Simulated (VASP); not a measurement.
# BaTiO3 (P4mm) in VASP: notebook

Runs on BaTiO3. Level: PBE+U. Tasks: relaxation of cell and atoms, single point.

All numbers are computed with VASP 6.6.1; they aren't measurements. Logs are shortened: lines on timing, memory, paths and dates and some standing lists are left out, and cuts for length are marked.

### 1 The cell of the first run

It takes space group P4mm (No. 99, tetragonal). The conventional cell has a = 4.025 Å, b = 4.025 Å, c = 4.140 Å, α = 90.00°, β = 90.00°, γ = 90.00°. Within 3.7 Å of Ba (site symmetry 4mm) lie 12 O at 2.82 to 2.95 Å and 8 Ti at 3.48 to 3.55 Å. Within 2.5 Å of Ti (site symmetry 4mm) lie 6 O at 1.86 to 2.28 Å. O (site symmetry 2mm) has 2 Ti at 2.02 Å within 2.7 Å. O (site symmetry 4mm) has 2 Ti at 1.86 to 2.28 Å within 2.5 Å.

### 2 Relaxation of cell and atoms, PBE+U, target pressure -1 GPa, at which the enthalpy is minimised

Contents of INCAR:

```
PREC     = Accurate       # precision mode
ENCUT    = 600            # plane-wave cutoff, eV
EDIFF    = 1E-6           # SCF threshold, eV
ISMEAR   = 0              # smearing method
SIGMA    = 0.02           # smearing width, eV
LREAL    = False          # projectors in reciprocal space
LASPH    = True           # aspherical terms in the spheres
NELM     = 150            # most SCF steps
ALGO     = Normal         # electronic algorithm
ISIF     = 3              # what is computed and relaxed
LWAVE    = False          # write WAVECAR
LCHARG   = False          # write CHGCAR
LMAXMIX  = 4              # l up to which the mixer works
LDAU     = True           # DFT+U
LDAUTYPE = 2            
LDAUL    = -1 2 -1        # shell
LDAUU    = 0 4 0          # U, eV
LDAUJ    = 0 0 0        
LDAUPRINT= 1            
GGA      = PE             # functional
IBRION   = 2              # ionic algorithm
NSW      = 70             # ionic steps
EDIFFG   = -0.008         # ionic threshold
PSTRESS  = -10.0
```

Contents of KPOINTS:

```
Automatic mesh
0
Gamma
  8 8 8
```

Contents of POSCAR:

```
BaTiO3
1.0
    4.0247438443      0.0000000000      0.0000000000
    0.0000000000      4.0247438443      0.0000000000
    0.0000000000      0.0000000000      4.1398165970
Ba Ti O
1 1 3
Direct
    0.5000000000      0.5000000000      0.5848172285
    0.0000000000      0.0000000000      0.0992281285
    0.0000000000      0.5000000000      0.0633774041
    0.5000000000      0.0000000000      0.0633774041
    0.0000000000      0.0000000000      0.5491968248
```

Potentials or basis: VASP PAW PBE potentials, release 64 (Ba_sv, Ti_sv, O).

Launch:

```console
$ cat potpaw_PBE.64/Ba_sv/POTCAR potpaw_PBE.64/Ti_sv/POTCAR potpaw_PBE.64/O/POTCAR > POTCAR
$ mpirun -np 1 vasp_std > vasp.out
```

OUTCAR:

```text
PREC = Accurate
   ENCUT = 600
   EDIFF = 1E-6
   ISMEAR = 0
   LREAL = False
   LASPH = True
   NELM = 150
   ISIF = 3
   GGA = PE
   IBRION = 2
   NSW = 70
   EDIFFG = -0.008
   PSTRESS = -10.0

 ion  position               nearest neighbor table
   1  0.500  0.500  0.585-   3 2.82   4 2.82   4 2.82   3 2.82   5 2.85   5 2.85   5 2.85   5 2.85
                             3 2.95   4 2.95   3 2.95   4 2.95   2 3.48   2 3.48   2 3.48   2 3.48
   2  0.000  0.000  0.099-   5 1.86   4 2.02   3 2.02   3 2.02   4 2.02   5 2.28   1 3.48   1 3.48
                             1 3.48   1 3.48   1 3.55   1 3.55   1 3.55   1 3.55
   3  0.000  0.500  0.063-   2 2.02   2 2.02   1 2.82   1 2.82   1 2.95   1 2.95
   4  0.500  0.000  0.063-   2 2.02   2 2.02   1 2.82   1 2.82   1 2.95   1 2.95
   5  0.000  0.000  0.549-   2 1.86   2 2.28   1 2.85   1 2.85   1 2.85   1 2.85

  LATTYP: Found a simple tetragonal cell.
 ALAT       =     4.0247438443
 C/A-ratio  =     1.0285913234

  Lattice vectors:

 A1 = (   4.0247438443,   0.0000000000,   0.0000000000)
 A2 = (   0.0000000000,   4.0247438443,   0.0000000000)
 A3 = (   0.0000000000,   0.0000000000,   4.1398165970)

Analysis of symmetry for initial positions (statically):
=====================================================================
 Subroutine PRICEL returns:
 Original cell was already a primitive cell.

 Routine SETGRP: Setting up the symmetry group for a
 simple tetragonal supercell.

 Subroutine GETGRP returns: Found  8 space group operations
 (whereof  8 operations were pure point group operations)
 out of a pool of 16 trial point group operations.

The static configuration has the point symmetry C_4v.

Analysis of symmetry for dynamics (positions and initial velocities):
=====================================================================
 Subroutine PRICEL returns:
 Original cell was already a primitive cell.

 Routine SETGRP: Setting up the symmetry group for a
 simple tetragonal supercell.

 Subroutine GETGRP returns: Found  8 space group operations
 (whereof  8 operations were pure point group operations)
 out of a pool of 16 trial point group operations.

The dynamic configuration has the point symmetry C_4v.

[... 164 lines left out ...]
  -------------------------------------------------------------------------------------
  Total        0.6069208      0.6069208      0.8124288      0.0000000     -0.0000000      0.0000000
  in kB       14.5005671     14.5005671     19.4105696      0.0000000     -0.0000000      0.0000000
  external PRESSURE =      26.1372346 kB  Pullay stress =     -10.0000000 kB
[... 106 lines left out ...]
  energy  without entropy=      -37.3369386834  energy(sigma->0) =      -37.33693868

  enthalpy is  TOTEN    =       -37.7622631642 eV   P V=       -0.4253244808

[... ionic steps 4 to 22 ...]

--------------------------------------- Ionic step       23  -------------------------------------------

 number of electron      40.0000016 magnetization

------------------------ aborting loop because EDIFF is reached ----------------------------------------
[... 73 lines left out ...]
  energy  without entropy=      -37.3561345610  energy(sigma->0) =      -37.35613456

  enthalpy is  TOTEN    =       -37.7752947590 eV   P V=       -0.4191601980

atom =   2  type =  2  l = 2

 onsite density matrix

spin component  1

  0.1018 -0.0000  0.0000 -0.0000 -0.0000
 -0.0000  0.1021 -0.0000  0.0000  0.0000
  0.0000 -0.0000  0.2290  0.0000  0.0000
 -0.0000  0.0000  0.0000  0.1021 -0.0000
 -0.0000  0.0000  0.0000 -0.0000  0.2285

spin component  2

  0.1018 -0.0000  0.0000 -0.0000 -0.0000
 -0.0000  0.1021 -0.0000  0.0000  0.0000
  0.0000 -0.0000  0.2290  0.0000  0.0000
 -0.0000  0.0000  0.0000  0.1021 -0.0000
 -0.0000  0.0000  0.0000 -0.0000  0.2285

 occupancies and eigenvectors

  o =  0.1018  v =  1.0000  0.0000  0.0000  0.0000  0.0000  0.0000  0.0000  0.0000  0.0000  0.0000      0.0000  0.0000  0.0000  0.0000  0.0000  0.0000  0.0000  0.0000  0.0000  0.0000
  o =  0.1018  v =  0.0000  0.0000  0.0000  0.0000  0.0000  1.0000  0.0000  0.0000  0.0000  0.0000      0.0000  0.0000  0.0000  0.0000  0.0000  0.0000  0.0000  0.0000  0.0000  0.0000
  o =  0.1021  v =  0.0000 -0.9973  0.0000  0.0728 -0.0000  0.0000  0.0000  0.0000  0.0000  0.0000      0.0000  0.0000  0.0000  0.0000  0.0000  0.0000  0.0000  0.0000  0.0000  0.0000
  o =  0.1021  v =  0.0000  0.0000  0.0000  0.0000  0.0000  0.0000 -0.9973  0.0000  0.0728 -0.0000      0.0000  0.0000  0.0000  0.0000  0.0000  0.0000  0.0000  0.0000  0.0000  0.0000
  o =  0.1021  v =  0.0000 -0.0728 -0.0000 -0.9973  0.0000  0.0000  0.0000  0.0000  0.0000  0.0000      0.0000  0.0000  0.0000  0.0000  0.0000  0.0000  0.0000  0.0000  0.0000  0.0000
  o =  0.1021  v =  0.0000  0.0000  0.0000  0.0000  0.0000  0.0000 -0.0728 -0.0000 -0.9973  0.0000      0.0000  0.0000  0.0000  0.0000  0.0000  0.0000  0.0000  0.0000  0.0000  0.0000
  o =  0.2285  v =  0.0000  0.0000  0.0000  0.0000  0.0000  0.0000  0.0000 -0.0000  0.0000  1.0000      0.0000  0.0000  0.0000  0.0000  0.0000  0.0000  0.0000  0.0000  0.0000  0.0000
  o =  0.2285  v =  0.0000  0.0000 -0.0000  0.0000  1.0000  0.0000  0.0000  0.0000  0.0000  0.0000      0.0000  0.0000  0.0000  0.0000  0.0000  0.0000  0.0000  0.0000  0.0000  0.0000
  o =  0.2290  v =  0.0000 -0.0000 -1.0000  0.0000 -0.0000  0.0000  0.0000  0.0000  0.0000  0.0000      0.0000  0.0000  0.0000  0.0000  0.0000  0.0000  0.0000  0.0000  0.0000  0.0000
  o =  0.2290  v =  0.0000  0.0000  0.0000  0.0000  0.0000  0.0000 -0.0000 -1.0000  0.0000 -0.0000      0.0000  0.0000  0.0000  0.0000  0.0000  0.0000  0.0000  0.0000  0.0000  0.0000

--------------------------------------- Ionic step       25  -------------------------------------------

 number of electron      40.0000016 magnetization

 Free energy of the ion-electron system (eV)
  ---------------------------------------------------
  ext. energy  EPLUGINS =         0.00000000
  ---------------------------------------------------
  free energy    TOTEN  =       -37.35600563 eV

  energy without entropy =      -37.35600563  energy(sigma->0) =      -37.35600563

 E-fermi :   3.7278     XC(G=0): -11.0242

 val. band max:        3.6208921882   @ k =   0.5000   0.5000   0.5000
 cond. band min:       5.7292579656   @ k =   0.0000   0.0000   0.0000
 fundamental gap:      2.1083657774
 Fermi energy:         3.7278480716

 k-point     1 :       0.0000    0.0000    0.0000
  band No.  band energies     occupation
      1     -54.3347      2.00000
      2     -30.4738      2.00000
      3     -30.4721      2.00000
      4     -30.4721      2.00000
      5     -21.3146      2.00000
      6     -13.2227      2.00000
[... 637 lines left out ...]
     23       7.3315      0.00000
     24       7.8375      0.00000

 [... further k-points ...]
[... 5 lines left out ...]
  --------------------------------------------------------------------------------------
  -------------------------------------------------------------------------------------
  Total       -0.4499645     -0.4499645     -0.4401086      0.0000000      0.0000000      0.0000000
  in kB      -10.7316976    -10.7316976    -10.4966321      0.0000000      0.0000000      0.0000000
  external PRESSURE =      -0.6533425 kB  Pullay stress =     -10.0000000 kB
[... 24 lines left out ...]
  energy  without entropy=      -37.3560056341  energy(sigma->0) =      -37.35600563

  enthalpy is  TOTEN    =       -37.7752911386 eV   P V=       -0.4192855046

 reached required accuracy - stopping structural energy minimisation
```

OSZICAR:

```text
N       E                     dE             d eps       ncg     rms          rms(c)
DAV:   1     0.485066339501E+03    0.48507E+03   -0.21605E+04  3600   0.195E+03
DAV:   2     0.562225939678E+01   -0.47944E+03   -0.47203E+03  4504   0.509E+02
[... 205 lines left out ...]
  24 F= -.37775295E+02 E0= -.37775295E+02  d E =-.168959E-04
       N       E                     dE             d eps       ncg     rms          rms(c)
DAV:   1    -0.373559984796E+02    0.13633E-03   -0.46653E-03  4144   0.830E-01    0.385E-02
DAV:   2    -0.373560102296E+02   -0.11750E-04   -0.38961E-04  3864   0.147E-01    0.178E-02
DAV:   3    -0.373560058565E+02    0.43731E-05   -0.36815E-05  5544   0.443E-02    0.470E-03
DAV:   4    -0.373560056341E+02    0.22239E-06   -0.39715E-06  4200   0.122E-02
  25 F= -.37775291E+02 E0= -.37775291E+02  d E =-.132755E-04
```

Run time: 12 min. Hardware: 1 thread of Intel Xeon 6975P-C (Granite Rapids), shared host; peak memory 0.3 GiB.

Results:

| Property | Result |
| --- | --- |
| Free energy | -37.3560 eV |
| Relaxed volume | 13.44 Å³/atom |
| Relaxed cell | a = 4.065 Å, b = 4.065 Å, c = 4.066 Å, α = 90.00°, β = 90.00°, γ = 90.00° |
| Space group after relaxing (to 0.1 Å) | Pm-3m (No. 221) |
| Energy change on relaxing (the run minimises the enthalpy) | -5.2 meV/atom |
| Ionic steps | 25 |
| Pressure after relaxing | -1.1 GPa |
| Largest force after relaxing | 0.008 eV/Å |
| Band gap on the k mesh | 2.11 eV (least direct gap 2.34 eV) |

Forces in eV/Å, atoms in the order of the input:
```
Ba   0.000  0.000 -0.008
Ti   0.000  0.000 -0.002
O    0.000  0.000  0.001
O    0.000  0.000  0.001
O    0.000  0.000  0.007
```

The path:
| step | energy change (eV) | largest force (eV/Å) | pressure (GPa) | volume (Å³) |
| --- | --- | --- | --- | --- |
| 1 | 0.0000 | 0.4581 | 1.61 | 67.06 |
| 2 | 0.0115 | 0.1780 | -3.93 | 69.20 |
| 3 | -0.0069 | 0.1241 | -1.34 | 68.14 |
| 4 | -0.0100 | 0.0938 | -1.22 | 67.98 |
| 5 | -0.0175 | 0.0868 | -0.74 | 67.50 |
| 6 | -0.0239 | 0.1395 | 0.68 | 66.54 |
| 7 | -0.0223 | 0.1159 | -0.05 | 67.02 |
| 8 | -0.0231 | 0.1114 | -0.33 | 67.09 |
| 9 | -0.0236 | 0.0965 | -1.06 | 67.30 |
| 10 | -0.0233 | 0.0927 | -1.23 | 67.35 |
| 11 | -0.0239 | 0.0794 | -1.21 | 67.31 |
| 12 | -0.0253 | 0.0385 | -1.01 | 67.19 |
| 13 | -0.0265 | 0.0567 | -0.59 | 66.96 |
| 14 | -0.0260 | 0.0291 | -0.84 | 67.10 |
| 15 | -0.0259 | 0.0236 | -1.02 | 67.17 |
| 16 | -0.0256 | 0.0213 | -1.12 | 67.22 |
| 17 | -0.0261 | 0.0150 | -1.06 | 67.15 |
| 18 | -0.0264 | 0.0101 | -0.94 | 67.10 |
| 19 | -0.0263 | 0.0117 | -0.93 | 67.12 |
| 20 | -0.0262 | 0.0130 | -0.95 | 67.13 |
| 21 | -0.0262 | 0.0143 | -0.98 | 67.14 |
| 22 | -0.0262 | 0.0097 | -0.97 | 67.14 |
| 23 | -0.0263 | 0.0160 | -0.96 | 67.12 |
| 24 | -0.0261 | 0.0103 | -1.01 | 67.16 |
| 25 | -0.0260 | 0.0078 | -1.07 | 67.18 |

Final structure:
```xyz
5
Lattice="4.0649 0.0000 0.0000 0.0000 4.0649 0.0000 0.0000 0.0000 4.0657" Properties=species:S:1:pos:R:3 pbc="T T T"
Ba    2.0324    2.0324    2.3324
Ti    0.0000    0.0000    0.3082
O     0.0000    2.0324    0.2875
O     2.0324    0.0000    0.2875
O     4.0649    0.0000    2.3136
```

Eigenvalues of the final occupation matrices:
```
    site  spin  trace               eigenvalues
site 2 d     1   0.76  0.10 0.10 0.10 0.23 0.23
site 2 d     2   0.76  0.10 0.10 0.10 0.23 0.23
```

Caveat: the cell is relaxed towards a set pressure, so the run minimises the enthalpy, not the energy; spin-orbit coupling is left out, which moves the levels of the heavy elements.

### 3 Single point, PBE+U

This run uses another cell than the first one, of 13.15 Å³/atom.

Contents of INCAR:

```
SYSTEM = BaTiO3
PREC = Accurate
ENCUT = 1340
EDIFF = 1E-6
ISMEAR = 0
SIGMA = 0.02
LREAL = .False.
LASPH = .True.
NELM = 200
ALGO = Normal
ISIF = 2
LWAVE = .False.
LCHARG = .False.
LMAXMIX = 4
LDAU = .True.
LDAUTYPE = 2
LDAUL = -1 2 -1
LDAUU = 0 4 0
LDAUJ = 0 0 0
LDAUPRINT = 1
GGA = PE
NBANDS = 28
GGA_COMPAT = .False.
```

Contents of KPOINTS:

```
regular mesh
0
Gamma
  8 8 8
  0 0 0
```

Contents of POSCAR:

```
BaTiO3
1.0
    4.0068370738      0.0000000000      0.0000000000
    0.0000000000      4.0068370738      0.0000000000
    0.0000000000      0.0000000000      4.0955801104
Ba Ti O
1 1 3
Direct
    0.5000000000      0.5000000000      0.5828872000
    0.0000000000      0.0000000000      0.0963744491
    0.0000000000      0.5000000000      0.0641917929
    0.5000000000      0.0000000000      0.0641917929
    0.0000000000      0.0000000000      0.5523517552
```

Potentials or basis: VASP PAW PBE potentials, release 64 (Ba_sv, Ti_sv, O_h).

Launch:

```console
$ cat potpaw_PBE.64/Ba_sv/POTCAR potpaw_PBE.64/Ti_sv/POTCAR potpaw_PBE.64/O_h/POTCAR > POTCAR
$ mpirun -np 1 vasp_std > vasp.out
```

Wall time 4.6 min (1 thread of Intel Xeon 6975P-C (Granite Rapids), shared host); peak memory 0.73 GiB.

It converged, with:

| Quantity | Value |
| --- | --- |
| Free energy | -37.3371 eV |
| Pressure | 4.4 GPa |
| Largest force | 0.494 eV/Å |
| Band gap on the k mesh | 2.24 eV (least direct gap 2.66 eV) |

Forces in eV/Å, atoms in the order of the input:
```
Ba   0.000  0.000 -0.037
Ti   0.000  0.000 -0.480
O    0.000  0.000  0.012
O    0.000  0.000  0.012
O    0.000  0.000  0.494
```

Stress tensor (GPa, compression positive):
```
4.29 0.00 0.00
0.00 4.29 0.00
0.00 0.00 4.59
```

Levels at points of the mesh, in eV from the valence-band top:
| k point | band 16 | band 17 | band 18 | band 19 | band 20 | band 21 | band 22 | band 23 | band 24 | band 25 |
| --- | --- | --- | --- | --- | --- | --- | --- | --- | --- | --- |
| (0.00, 0.00, 0.00) | -1.33 | -1.19 | -0.53 | -0.42 | -0.42 | 2.24 | 2.49 | 2.49 | 3.96 | 4.01 |
| (0.50, 0.00, 0.00) | -1.96 | -1.79 | -1.67 | -1.17 | -1.04 | 2.63 | 3.87 | 3.89 | 3.96 | 5.61 |
| (0.50, 0.50, 0.00) | -2.72 | -1.99 | -1.03 | -1.03 | -0.08 | 3.92 | 3.92 | 4.34 | 4.36 | 7.48 |
| (0.00, 0.00, 0.50) | -1.95 | -1.89 | -1.89 | -0.78 | -0.78 | 2.41 | 3.84 | 3.84 | 3.96 | 5.76 |
| (0.50, 0.00, 0.50) | -2.56 | -1.92 | -1.03 | -0.99 | -0.28 | 3.86 | 3.90 | 4.23 | 4.71 | 7.27 |
| (0.50, 0.50, 0.50) | -2.42 | -2.42 | -0.20 | -0.20 | 0.00 | 4.45 | 4.45 | 4.53 | 6.24 | 6.46 |

Eigenvalues of the final occupation matrices:
| site | spin | trace | eigenvalues |
| --- | --- | --- | --- |
| site 2 d | 1 | 0.80 | 0.10 0.11 0.11 0.23 0.24 |
| site 2 d | 2 | 0.80 | 0.10 0.11 0.11 0.23 0.24 |

Caveat: the cell stands under pressure; spin-orbit coupling is left out, which moves the levels of the heavy elements.
